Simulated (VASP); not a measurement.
Write the native input for VASP 6.6.1 that does the following.

| Item | Value |
| --- | --- |
| Task | single point |
| Functional | PBEsol |
| Potentials or basis | VASP PAW PBE potentials, release 64 (Zn, P, Si) |
| Cutoff | 500 eV |
| k mesh | 7 × 7 × 7 |
| Occupations | fermi-dirac, width 0.05 eV |
| Spin | no spin polarisation |
| Dipole correction | no |
| Further INCAR settings | ALGO = Normal; EDIFF = 1e-06; NBANDS = 36 |

The structure of ZnSiP2 lies in POSCAR:

```
ZnSiP2
1.0
   -2.6867032364      2.6867032364      5.2300306318
    2.6867032364     -2.6867032364      5.2300306318
    2.6867032364      2.6867032364     -5.2300306318
Zn P Si
2 4 2
Direct
    0.7500000000      0.2500000000      0.5000000000
    0.0000000000      0.0000000000      0.0000000000
    0.1423012000      0.6250000000      0.0173012000
    0.6076988000      0.1250000000      0.9826988000
    0.8750000000      0.8576988000      0.4826988000
    0.3750000000      0.3923012000      0.5173012000
    0.2500000000      0.7500000000      0.5000000000
    0.5000000000      0.5000000000      0.0000000000
```

These files were run (other wordings do the same):

INCAR

```
  PREC = Accurate
  ENCUT = 500
  EDIFF = 1E-6
  ISMEAR = -1
  SIGMA = 0.05
  LREAL = F
  LASPH = T
  NELM = 120
  ALGO = Normal
  ISIF = 2
  LWAVE = F
  LCHARG = F
  GGA = PS
  NBANDS = 36
  GGA_COMPAT = F
```

KPOINTS

```
Automatic mesh
0
Gamma
  7 7 7
```

Potentials or basis: VASP PAW PBE potentials, release 64 (Zn, P, Si).

The run is started by

```bash
$ cat potpaw_PBE.64/Zn/POTCAR potpaw_PBE.64/P/POTCAR potpaw_PBE.64/Si/POTCAR > POTCAR
$ mpirun -np 1 vasp_std > vasp.out
```

Results of the run:

| Item | Value |
| --- | --- |
| Pressure | -0.6 GPa |
| Largest force | 0.145 eV/Å |
| Band gap on the k mesh | 1.20 eV |

Caveat: the PAW data sets were made with another functional, which shifts forces and pressure a little; an odd mesh through Γ misses points on the zone boundary, where band edges can lie.

Run time: 4.8 min on 1 thread of Intel(R) Xeon(R) Platinum 8488C (Sapphire Rapids) (shared host), peak memory 0.41 GiB.
